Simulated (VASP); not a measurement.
Zn2CdSe3:

```
CELL_PARAMETERS angstrom
-2.01133 2.01133 8.53335
2.01133 -2.01133 8.53335
2.01133 2.01133 -8.53335
ATOMIC_POSITIONS crystal
Zn 0.66667 0.66667 0.00000
Zn 0.33333 0.33333 0.00000
Cd 0.00000 0.00000 0.00000
Se 0.58333 0.08333 0.50000
Se 0.25000 0.75000 0.50000
Se 0.91667 0.41667 0.50000
```

```yaml
Program: VASP 6.6.1
Task: relaxation of cell and atoms
Functional: PBE
Potentials_or_basis: VASP PAW PBE potentials, release 64 (Zn, Cd, Se)
Cutoff: 600 eV
k_mesh: 6 × 6 × 6
Occupations: gaussian, width 0.1 eV
Spin: no spin polarisation
```

At the start: pressure 8.2 GPa; volume 23.01 Å³/atom.

**Question.** How do energy, volume and symmetry change on relaxing?

**Answer.** Over 8 steps the energy falls by 108.8 meV/atom and the volume is 25.53 Å³/atom (+10.9 %); space group I-4m2 (No. 119, to 0.1 Å) before and after.

Step by step:
| step | energy change (eV) | largest force (eV/Å) | pressure (GPa) | volume (Å³) |
| --- | --- | --- | --- | --- |
| 1 | 0.0000 | 1.8558 | 8.20 | 138.08 |
| 2 | -0.5075 | 0.4164 | -2.48 | 162.98 |
| 3 | -0.5471 | 0.6601 | -0.72 | 156.88 |
| 4 | -0.5954 | 0.4249 | -0.38 | 155.35 |
| 5 | -0.6342 | 0.3505 | 0.52 | 152.15 |
| 6 | -0.6490 | 0.1619 | -0.07 | 153.76 |
| 7 | -0.6501 | 0.1209 | -0.26 | 154.30 |
| 8 | -0.6526 | 0.0256 | 0.12 | 153.18 |

Final structure:
```xyz
6
Lattice="-2.0758 2.0758 8.8873 2.0758 -2.0758 8.8873 2.0758 2.0758 -8.8873" Properties=species:S:1:pos:R:3 pbc="T T T"
Zn    0.0000    0.0000   11.9391
Zn    0.0000    0.0000    5.8355
Cd    0.0000    0.0000   17.7746
Se    0.0000    2.0758    1.6701
Se    2.0758    0.0000    4.4436
Se    0.0000    2.0758    7.2172
```

The PBE cell relaxation behind this (6 atoms in its input) took 38 min on one MPI rank of AMD EPYC 9R45 (Zen 5). The command was `mpirun -np 1 vasp_std > vasp.out`. The host was shared with other jobs.
